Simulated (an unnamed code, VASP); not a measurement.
In3Ga6BP10 in VASP and in the unnamed code

```
B P Ga In
1.0
     2.78310    2.78523    5.48828
    -2.78425   -2.78320    5.48784
     8.36720   -5.58439    2.74216
B P Ga In
1 10 6 3
Direct
  0.19020 0.99192 0.60544
  0.52847 0.87969 0.59819
  0.47372 0.36778 0.78745
  0.99845 0.88068 0.77112
  0.38158 0.89437 0.98944
  0.80049 0.89681 0.19522
  0.66263 0.37069 0.41026
  0.15616 0.87666 0.44443
  0.07799 0.32483 0.60240
  0.90057 0.37239 0.98146
  0.27719 0.39266 0.22044
  0.10864 0.49621 0.78104
  0.60623 0.99853 0.78272
  0.01547 0.00269 0.98022
  0.28709 0.49649 0.42535
  0.78933 0.99988 0.41300
  0.69755 0.49609 0.59978
  0.39299 0.99907 0.21788
  0.50093 0.50044 0.99631
  0.89828 0.50355 0.20016
```

Alike in both runs: task relaxation of cell and atoms; functional PBE; k mesh 3 × 3 × 2; occupations gaussian, width 0.1 eV; no spin polarisation.

|  | VASP | unnamed code |
| --- | --- | --- |
| version | VASP 6.6.1 | unnamed code |
| potentials or method | VASP PAW PBE potentials, release 64 (B, P, Ga_d, In_d) | scalar-relativistic, plane waves, PAW |
| plane-wave cutoff (eV) | 600 | 420 |
| valence electrons in the cell | 170 | 170 |

|  | VASP | unnamed code | unnamed code less VASP |
| --- | --- | --- | --- |
| gap on the k mesh at the Fermi level, each at its own relaxed structure (eV) | 0.98 | 0.97 | -0.004 |
| relaxed volume (Å³/atom) | 21.26 | 21.28 | +0.012 |
| relaxed length of the cell vector where the two differ most in proportion (Å) | 6.751 | 6.756 | +0.0050 |

Cost of the runs:

- unnamed code: 74 s of wall time on 4 threads of an AMD EPYC 7R43 (Zen 3), started by `dft run input.yaml --threads 4 --pin off --max-ram 9216MiB --backend cpu --events-out ev --progress --plain --runs-dir out`.

Each run was timed once on a host shared with other jobs, which can slow it. The unnamed code's time covers its whole relaxation, of 5 steps. The unnamed code was a development build. These times show the scale of the cost.
